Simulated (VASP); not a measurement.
# WC (P-6m2) in VASP: further runs

WC is run at these levels: PBEsol; tasks: vibrations by perturbation theory.

Everything below comes from runs of VASP 6.6.1. Logs are shortened: lines on timing, memory, paths and dates and some standing lists are left out, and cuts for length are marked.

## Step 1: The cell of the first run

The structure is hexagonal, space group P-6m2 (No. 187). The conventional cell has a = 2.884 Å, b = 2.884 Å, c = 2.813 Å, α = 90.00°, β = 90.00°, γ = 120.00°. W (site symmetry -6m2) has 6 C at 2.18 Å and 8 W at 2.81 to 2.88 Å within 2.9 Å. Within 2.9 Å of C (site symmetry -6m2) lie 6 W at 2.18 Å and 8 C at 2.81 to 2.88 Å.

## Step 2: Vibrations by perturbation theory, PBEsol (10.13 Å³/atom)

The input, INCAR:

```
SYSTEM = WC
  PREC = Accurate
  ENCUT = 520
  EDIFF = 1E-8
  ISMEAR = -1
  SIGMA = 0.1
  LREAL = .FALSE.
  LASPH = .TRUE.
  NELM = 80
  ALGO = Normal
  ISIF = 2
  LWAVE = .FALSE.
  LCHARG = .FALSE.
  GGA = PS
  NBANDS = 16
  IBRION = 8
  NSW = 1
```

The input, KPOINTS:

```
regular mesh
0
G
  16 16 14
  0 0 0
```

The input, POSCAR:

```
WC
1.0
    2.8843120762      0.0000000000      0.0000000000
   -1.4421560381      2.4978875304      0.0000000000
    0.0000000000      0.0000000000      2.8129766066
W C
1 1
Direct
    0.0000000000      0.0000000000      0.0000000000
    0.6666666667      0.3333333333      0.5000000000
```

Potentials or basis: VASP PAW PBE potentials, release 64 (W_sv, C).

Run with:

```console
cat potpaw_PBE.64/W_sv/POTCAR potpaw_PBE.64/C/POTCAR > POTCAR
mpirun -np 1 vasp_std > vasp.out
```

OUTCAR:

```text
SYSTEM = WC
   PREC = Accurate
   ENCUT = 520
   EDIFF = 1E-8
   ISMEAR = -1
   LREAL = .FALSE.
   LASPH = .TRUE.
   NELM = 80
   ISIF = 2
   GGA = PS
   IBRION = 8
   NSW = 1

 ion  position               nearest neighbor table
   1  0.000  0.000  0.000-   2 2.18   2 2.18   2 2.18   2 2.18   2 2.18   2 2.18
   2  0.667  0.333  0.500-   1 2.18   1 2.18   1 2.18   1 2.18   1 2.18   1 2.18

  LATTYP: Found a hexagonal cell.
 ALAT       =     2.8843120762
 C/A-ratio  =     0.9752677700

  Lattice vectors:

 A1 = (   2.8843120762,   0.0000000000,   0.0000000000)
 A2 = (  -1.4421560381,   2.4978875304,   0.0000000000)
 A3 = (   0.0000000000,   0.0000000000,   2.8129766066)

Analysis of symmetry for initial positions (statically):
=====================================================================
 Subroutine PRICEL returns:
 Original cell was already a primitive cell.

 Routine SETGRP: Setting up the symmetry group for a
 hexagonal supercell.

 Subroutine GETGRP returns: Found 12 space group operations
 (whereof 12 operations were pure point group operations)
 out of a pool of 24 trial point group operations.

The static configuration has the point symmetry D_3h.

Analysis of symmetry for dynamics (positions and initial velocities):
=====================================================================
 Subroutine PRICEL returns:
 Original cell was already a primitive cell.

 Routine SETGRP: Setting up the symmetry group for a
 hexagonal supercell.

 Subroutine GETGRP returns: Found 12 space group operations
 (whereof 12 operations were pure point group operations)
 out of a pool of 24 trial point group operations.

The dynamic configuration has the point symmetry D_3h.

 Subroutine INISYM returns: Found 12 space group operations
 (whereof 12 operations are pure point group operations),
 and found     1 'primitive' translations

----------------------------------------------------------------------------------------

                                     Primitive cell

  volume of cell :      20.2666

  direct lattice vectors                    reciprocal lattice vectors
     2.884312076  0.000000000  0.000000000     0.346703121  0.200169140  0.000000000
    -1.442156038  2.497887530  0.000000000     0.000000000  0.400338281  0.000000000
     0.000000000  0.000000000  2.812976607     0.000000000  0.000000000  0.355495313

  length of vectors
     2.884312076  2.884312076  2.812976607     0.400338281  0.400338281  0.355495313

  position of ions in fractional coordinates (direct lattice)
     0.000000000  0.000000000  0.000000000
     0.666666667  0.333333333  0.500000000

  ion indices of the primitive-cell ions
   primitive index   ion index
                 1           1
                 2           2

----------------------------------------------------------------------------------------

 KPOINTS: regular mesh

Automatic generation of k-mesh.
 Grid dimensions read from file:
 generate k-points for:   16   16   14

 Generating k-lattice:

  Cartesian coordinates                     Fractional coordinates (reciprocal lattice)
     0.021668945  0.012510571  0.000000000     0.062500000 -0.000000000  0.000000000
     0.000000000  0.025021143  0.000000000     0.000000000  0.062500000  0.000000000
     0.000000000  0.000000000  0.025392522     0.000000000  0.000000000  0.071428571

  Length of vectors
     0.025021143  0.025021143  0.025392522
[... 76 lines left out ...]
  Fermi-wavevector in a.u.,A,eV,Ry     =   1.573640  2.973747 33.692669  2.476341
  Thomas-Fermi vector in A             =   2.674894
   LORBIT       =      0    0 simple, 1 ext, 2 COOP (PROOUT), +10 PAW based schemes
   GGA     = PS    functional components
   LHFCALC =     F    Hartree Fock is set to
   AEXX    =    0.0000 exact exchange contribution
   IVDW    =     0    specifies the selected vdW correction
   LEPSILON=     F    determine dielectric tensor
   LRPA    =     F    only Hartree local field effects (RPA)
 non-spin polarized calculation
  energy-cutoff  :      520.00
  volume of cell :       20.27
 maximum number of plane-waves:       574
 NGX is ok and might be reduce to    24

--------------------------------------- Ionic step        1  -------------------------------------------

 number of electron      18.0000000 magnetization

 Free energy of the ion-electron system (eV)
  ---------------------------------------------------
  ext. energy  EPLUGINS =         0.00000000
  ---------------------------------------------------
  free energy    TOTEN  =       -23.89598037 eV

  energy without entropy =      -23.88644372  energy(sigma->0) =      -23.89121205

 E-fermi :  11.2847     XC(G=0): -14.0591

 val. band max:       11.2768408384   @ k =   0.1250   0.0000   0.3571
 cond. band min:      11.2881828084   @ k =   0.4375   0.0625   0.4286
 fundamental gap:      0.0113419701
 Fermi energy:        11.2847362878

 k-point     1 :       0.0000    0.0000    0.0000
  band No.  band energies     occupation
      1     -62.6088      2.00000
      2     -26.5949      2.00000
      3     -26.4846      2.00000
      4     -26.4846      2.00000
      5      -3.3379      2.00000
      6       6.8067      2.00000
[... 433 lines left out ...]
      3     -26.7775      2.00000
      4     -26.4862      2.00000
      5      -0.3526      2.00000
      6       4.7123      2.00000
[... 8 lines left out ...]
     15      26.9834      0.00000
     16      28.0040      0.00000

 [... further k-points ...]

------------------------ aborting loop because EDIFF is reached ----------------------------------------

  FORCE on cell =-STRESS in cart. coord.  units (eV):
  Direction    XX          YY          ZZ          XY          YZ          ZX
  --------------------------------------------------------------------------------------
  -------------------------------------------------------------------------------------
  Total        0.9245222      0.9245222      1.0992635      0.0000000      0.0000000      0.0000000
  in kB       73.0881029     73.0881029     86.9022728      0.0000000      0.0000000      0.0000000
  external PRESSURE =      77.6928262 kB  Pullay stress =       0.0000000 kB

 VOLUME and BASIS-vectors are now :
 -----------------------------------------------------------------------------
  energy-cutoff  :      520.00
  volume of cell :       20.27
      direct lattice vectors                 reciprocal lattice vectors
     2.884312076  0.000000000  0.000000000     0.346703121  0.200169140  0.000000000
    -1.442156038  2.497887530  0.000000000     0.000000000  0.400338281  0.000000000
     0.000000000  0.000000000  2.812976607     0.000000000  0.000000000  0.355495313

 POSITION                                       TOTAL-FORCE (eV/Angst)
 -----------------------------------------------------------------------------------
      0.00000      0.00000      0.00000         0.000000     -0.000000      0.000000
      1.44216      0.83263      1.40649        -0.000000      0.000000      0.000000
 -----------------------------------------------------------------------------------
    total drift:                                0.000000     -0.000000      0.000000

  FREE ENERGIE OF THE ION-ELECTRON SYSTEM (eV)
  ---------------------------------------------------
  free  energy   TOTEN  =       -23.8959803750 eV

  energy  without entropy=      -23.8864437211  energy(sigma->0) =      -23.89121205

[... ionic steps 2 to 3 ...]

--------------------------------------- Ionic step        4  -------------------------------------------

------------------------ aborting loop because EDIFF is reached ----------------------------------------
[... 11 lines left out ...]
[... ionic steps 8 to 8 ...]

--------------------------------------- Ionic step        9  -------------------------------------------

 Free energy of the ion-electron system (eV)
  ---------------------------------------------------
  ---------------------------------------------------
  free energy    TOTEN  =        -0.12189788 eV

  energy without entropy =       -0.12189788

------------------------ aborting loop because EDIFF is reached ----------------------------------------

 INTERNAL STRAIN TENSOR  FOR ION    2  DIRECTION 3   (eV/Angst):
 -----------------------------------------------------------------------------
     0.01357  0.00000 -0.00000
     0.00000  0.01357  0.00000
     0.00000  0.00000 -0.01960

 INTERNAL STRAIN TENSOR FOR ION    2 for displacements in x,y,z  (eV/Angst):
          X           Y           Z          XY          YZ          ZX
  --------------------------------------------------------------------------------
  x     0.00000    -0.00000     0.00000    -6.52326     0.00000     0.00000
  y    -6.52326     6.52326     0.00000     0.00000     0.00000     0.00000
  z     0.00000     0.00000     0.00000     0.00000     0.00000    -0.00000

 SECOND DERIVATIVES (NOT SYMMETRIZED)
 ------------------------------------
               1X          1Y          1Z          2X          2Y          2Z
  1X   -16.859408    0.000000    0.000000   16.859408    0.000000    0.000000
  1Y     0.000000  -16.859408    0.000000   -0.000000   16.859408    0.000000
  1Z     0.000000    0.000000  -15.759890    0.000000   -0.000000   15.759890
  2X    16.860373    0.000000    0.000000  -16.860373    0.000000    0.000000
  2Y     0.000000   16.860373    0.000000    0.000000  -16.860373    0.000000
  2Z    -0.000000    0.000000   15.749671    0.000000    0.000000  -15.749671

 Eigenvectors and eigenvalues of the dynamical matrix
 ----------------------------------------------------

   1 f  =   19.117722 THz   120.120187 2PiTHz  637.698548 cm-1    79.064508 meV
             X         Y         Z           dx          dy          dz
      0.000000  0.000000  0.000000    -0.247630    0.000000   -0.000000
      1.442156  0.832629  1.406488     0.968855   -0.000000    0.000000
[... 21 lines left out ...]
   6 f/i=    0.001438 THz     0.009036 2PiTHz    0.047970 cm-1     0.005947 meV
             X         Y         Z           dx          dy          dz
      0.000000  0.000000  0.000000    -0.000000    0.000000    0.968834
      1.442156  0.832629  1.406488     0.000000    0.000000    0.247712

--------------------------------------------------------------------------------------------------------

 ELASTIC MODULI CONTR FROM IONIC RELAXATION (kBar)
 Direction    XX          YY          ZZ          XY          YZ          ZX
 --------------------------------------------------------------------------------
 XX        -166.5746    166.5746      0.0000      0.0000      0.0000      0.0000
 YY         166.5746   -166.5746      0.0000     -0.0000      0.0000      0.0000
 ZZ           0.0000      0.0000      0.0000      0.0000      0.0000      0.0000
 XY           0.0000     -0.0000      0.0000   -166.5746      0.0000      0.0000
 YZ           0.0000      0.0000      0.0000      0.0000      0.0000      0.0000
 ZX           0.0000      0.0000      0.0000      0.0000      0.0000     -0.0000
 --------------------------------------------------------------------------------
```

Wall time 24 min (1 thread of Intel Xeon 8259CL, shared host); peak memory 0.76 GiB.

What came out:

```
Highest phonon frequency at Γ : 638 cm⁻¹
```

Phonon frequencies in cm⁻¹ (negative: imaginary):
```
              q point        frequencies
(0.000, 0.000, 0.000)  0 0 0 616 638 638
```

Caveat: the cell stands under pressure or tension, which shifts response properties; the PAW data sets were made with another functional, which shifts forces and pressure a little; spin-orbit coupling is left out, which moves the levels of the heavy elements.

## Step 3: Vibrations by perturbation theory, PBEsol

This run uses another cell than the first one, of 10.29 Å³/atom.

The input, INCAR:

```
SYSTEM = WC
ALGO = Normal
EDIFF = 1E-8
ENCUT = 520
GGA = PS
IBRION = 8
ISIF = 2
ISMEAR = -1
LASPH = .True.
LCHARG = .True.
LREAL = .False.
LWAVE = .False.
NELM = 60
NSW = 1
PREC = Accurate
SIGMA = 0.1
```

The input, KPOINTS:

```
k-points
0
Gamma
  16 16 14
  0 0 0
```

The input, POSCAR:

```
WC
1.0
    2.8988795560      0.0000000000      0.0000000000
   -1.4494397780      2.5105033380      0.0000000000
    0.0000000000      0.0000000000      2.8271838002
W C
1 1
Direct
    0.0000000000      0.0000000000      0.0000000000
    0.6666666667      0.3333333333      0.5000000000
```

Potentials or basis: VASP PAW PBE potentials, release 64 (W_sv, C).

Run with:

```console
cat potpaw_PBE.64/W_sv/POTCAR potpaw_PBE.64/C/POTCAR > POTCAR
mpirun -np 1 vasp_std > vasp.out
```

OUTCAR:

```text
SYSTEM = WC
   EDIFF = 1E-8
   ENCUT = 520
   GGA = PS
   IBRION = 8
   ISIF = 2
   ISMEAR = -1
   LASPH = .True.
   LREAL = .False.
   NELM = 60
   NSW = 1
   PREC = Accurate

 ion  position               nearest neighbor table
   1  0.000  0.000  0.000-   2 2.19   2 2.19   2 2.19   2 2.19   2 2.19   2 2.19
   2  0.667  0.333  0.500-   1 2.19   1 2.19   1 2.19   1 2.19   1 2.19   1 2.19

  LATTYP: Found a hexagonal cell.
[... 653 lines left out ...]
 ------------------------------------
               1X          1Y          1Z          2X          2Y          2Z
  1X   -16.076071   -0.000000    0.000000   16.076071    0.000000    0.000000
  1Y     0.000000  -16.076071    0.000000    0.000000   16.076071    0.000000
  1Z     0.000000    0.000000  -14.692019    0.000000    0.000000   14.692019
  2X    16.072032    0.000000    0.000000  -16.072032    0.000000    0.000000
  2Y     0.000000   16.072032    0.000000    0.000000  -16.072032    0.000000
  2Z    -0.000000    0.000000   14.679419    0.000000    0.000000  -14.679419

 Eigenvectors and eigenvalues of the dynamical matrix
 ----------------------------------------------------

   1 f  =   18.665604 THz   117.279449 2PiTHz  622.617531 cm-1    77.194701 meV
             X         Y         Z           dx          dy          dz
      0.000000  0.000000  0.000000    -0.247666    0.000000   -0.000000
      1.449440  0.836834  1.413592     0.968845   -0.000000    0.000000
[... 21 lines left out ...]
   6 f/i=    0.001837 THz     0.011541 2PiTHz    0.061267 cm-1     0.007596 meV
             X         Y         Z           dx          dy          dz
      0.000000  0.000000  0.000000    -0.000000    0.000000    0.968827
      1.449440  0.836834  1.413592     0.000000    0.000000    0.247737

--------------------------------------------------------------------------------------------------------

 ELASTIC MODULI CONTR FROM IONIC RELAXATION (kBar)
 Direction    XX          YY          ZZ          XY          YZ          ZX
 --------------------------------------------------------------------------------
 XX        -133.7429    133.7429      0.0000     -0.0000      0.0000      0.0000
 YY         133.7429   -133.7429      0.0000      0.0000      0.0000      0.0000
 ZZ           0.0000      0.0000      0.0000      0.0000      0.0000      0.0000
 XY          -0.0000      0.0000      0.0000   -133.7429      0.0000      0.0000
 YZ           0.0000      0.0000      0.0000      0.0000      0.0000      0.0000
 ZX           0.0000      0.0000      0.0000      0.0000      0.0000      0.0000
 --------------------------------------------------------------------------------
```

It took 23 min on 1 thread of Intel Xeon 8259CL, shared host; peak memory 0.68 GiB.

What came out:

- Highest phonon frequency at Γ: 623 cm⁻¹

Phonon frequencies in cm⁻¹ (negative: imaginary):
| q point | frequencies |
| --- | --- |
| (0.000, 0.000, 0.000) | 0 0 0 595 623 623 |

Caveat: the cell stands under pressure or tension, which shifts response properties; the PAW data sets were made with another functional, which shifts forces and pressure a little; spin-orbit coupling is left out, which moves the levels of the heavy elements.

[end of part 1 of 2]
